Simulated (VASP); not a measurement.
CdTe:

```xyz
2
Lattice="0.0000 3.2799 3.2799 3.2799 0.0000 3.2799 3.2799 3.2799 0.0000" Properties=species:S:1:pos:R:3 pbc="T T T"
Cd    0.0000    0.0000    0.0000
Te    1.6400    1.6400    1.6400
```

Base run:

* Program: VASP 6.6.1
* Functional: r2SCAN
* Potentials or basis: VASP PAW PBE potentials, release 64 (Cd, Te)
* Cutoff: 550 eV
* k mesh: 4 × 4 × 4
* Occupations: gaussian, width 0.01 eV
* Spin: no spin polarisation

Its results: band gap on the k mesh 1.15 eV, direct; pressure 0.2 GPa.

**Question.** After a change of settings the same cell gave: band gap on the k mesh 0.42 eV, direct; pressure 2.4 GPa. Which change was it?
A. functional from r2SCAN to PBEsol; cutoff from 550 eV to 500 eV; k mesh from 4 × 4 × 4 to 2 × 2 × 2
B. functional from r2SCAN to LDA; potentials or basis from VASP PAW PBE potentials, release 64 (Cd, Te) to VASP PAW LDA potentials, release 64 (Cd, Te); cutoff from 550 eV to 500 eV
C. functional from r2SCAN to PBE; cutoff from 550 eV to 500 eV; k mesh from 4 × 4 × 4 to 8 × 8 × 8
D. functional from r2SCAN to PBE; cutoff from 550 eV to 500 eV; k mesh from 4 × 4 × 4 to 6 × 6 × 6

**Answer.** A.

Caveats: some runs use coarse meshes; the PAW data sets were made with another functional, which shifts forces and pressure a little; spin-orbit coupling is left out, which moves the levels of the heavy elements.

Wall times with 2 atoms in the input: PBEsol single point, 14 s; LDA single point, 14 s; PBE single point (2 runs), 33 to 48 s each; r2SCAN single point, 89 s. They ran on one MPI rank of Intel Xeon 8259CL. Launch command: `mpirun -np 1 vasp_std > vasp.out`. The times give a sense of scale, and aren't a controlled comparison. The hosts were shared, so the times are rough.
